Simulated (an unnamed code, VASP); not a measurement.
# BeSe: VASP beside the unnamed code

POSCAR

```
BeSe
1.0
    0.0000000000      2.5643587674      2.5643587674
    2.5643587674      0.0000000000      2.5643587674
    2.5643587674      2.5643587674      0.0000000000
Be Se
1 1
Direct
    0.0000000000      0.0000000000      0.0000000000
    0.2500000000      0.2500000000      0.2500000000
```

The input INCAR.step1:

```
ALGO     = Normal         # electronic algorithm
EDIFF    = 1E-5           # SCF threshold, eV
ENCUT    = 520            # plane-wave cutoff, eV
GGA      = PE             # functional
GGA_COMPAT= F            
ISIF     = 2              # what is computed and relaxed
ISMEAR   = 0              # smearing method
LASPH    = T              # aspherical terms in the spheres
LCHARG   = F              # write CHGCAR
LREAL    = F              # projectors in reciprocal space
LWAVE    = T              # write WAVECAR
NBANDS   = 11             # bands
NELM     = 120            # most SCF steps
PREC     = Accurate       # precision mode
SIGMA    = 0.01           # smearing width, eV
```

The input INCAR.step2:

```
ALGO     = Normal         # electronic algorithm
EDIFF    = 1E-6           # SCF threshold, eV
ENCUT    = 520            # plane-wave cutoff, eV
GGA      = PE             # functional
GGA_COMPAT= F            
HFSCREEN = 0.2079         # screening, 1/A
ISIF     = 2              # what is computed and relaxed
ISMEAR   = 0              # smearing method
ISTART   = 1            
LASPH    = T              # aspherical terms in the spheres
LCHARG   = F              # write CHGCAR
LHFCALC  = T              # exact exchange
LREAL    = F              # projectors in reciprocal space
LWAVE    = F              # write WAVECAR
NBANDS   = 11             # bands
NELM     = 120            # most SCF steps
PREC     = Accurate       # precision mode
PRECFOCK = Normal       
SIGMA    = 0.01           # smearing width, eV
```

File KPOINTS:

```
k-points
0
Gamma
  6 6 6
```

Input for the unnamed code:

```yaml
crystal:
  lattice:
    - [0.0, 2.5643587674, 2.5643587674]
    - [2.5643587674, 0.0, 2.5643587674]
    - [2.5643587674, 2.5643587674, 0.0]
  atoms:
    - { symbol: Be, position: [0.0, 0.0, 0.0] }
    - { symbol: Se, position: [0.25, 0.25, 0.25] }
basis:
  ecutwfc: 420
kpoints:
  mp_grid: { grid: [6, 6, 6] }
  band_path:
    path:
      - [0.0, 0.0, 0.0]
      - [-0.5, -0.5, 0.0]
      - [-0.375, -0.375, 0.25]
      - [-0.375, 0.0, 0.375]
      - [0.0, 0.0, 0.5]
      - [-0.5, -0.25, 0.25]
    npoints: 1
hamiltonian:
  xc: hse06
  pseudopotentials: { kind: paw }
scf:
  occupations: { method: fixed }
  n_extra_bands: 4
output:
  forces: true
  stress: true
  eigenvalues: true
```

Alike in both runs: task single point; functional HSE06; k mesh 6 × 6 × 6; no spin polarisation.

|  | VASP | unnamed code |
| --- | --- | --- |
| version | VASP 6.6.1 | unnamed code |
| potentials or method | VASP PAW PBE potentials, release 64 (Be, Se) | scalar-relativistic, plane waves, PAW |
| plane-wave cutoff (eV) | 520 | 420 |
| occupations | gaussian, width 0.01 eV | fixed |
| valence electrons in the cell | 8 | 18 |

```csv
,VASP,unnamed code,unnamed code less VASP
gap on the k mesh at the Fermi level (eV),3.45,3.45,-0.009
least direct gap on the mesh (eV),5.53,5.53,+0.002
pressure (GPa),0.8,0.9,+0.13
```

VASP's potentials hold 8 valence electrons a cell and the unnamed code's 18, so a difference there can come from the potentials and not from the codes. The unnamed code's warnings: stress exchange threshold loose, stress scf threshold loose.

How long it took:

|  | VASP | unnamed code |
| --- | --- | --- |
| wall time | not given | 38 s |
| run on | 1 core | 4 threads |
| processor | Intel Xeon Platinum 8259CL (Skylake/Cascade Lake) | Arm Neoverse N1 |
| launch command | `mpirun -np 1 vasp_std > vasp.out` | `dft run input.yaml --threads 4 --pin off --max-ram 6144MiB --backend cpu --events-out ev --progress --plain --runs-dir out` |

Each run was timed once on a shared host, so it is rough. A time includes anything else that the run computed. The unnamed code was a development build. These times show the scale of the cost.
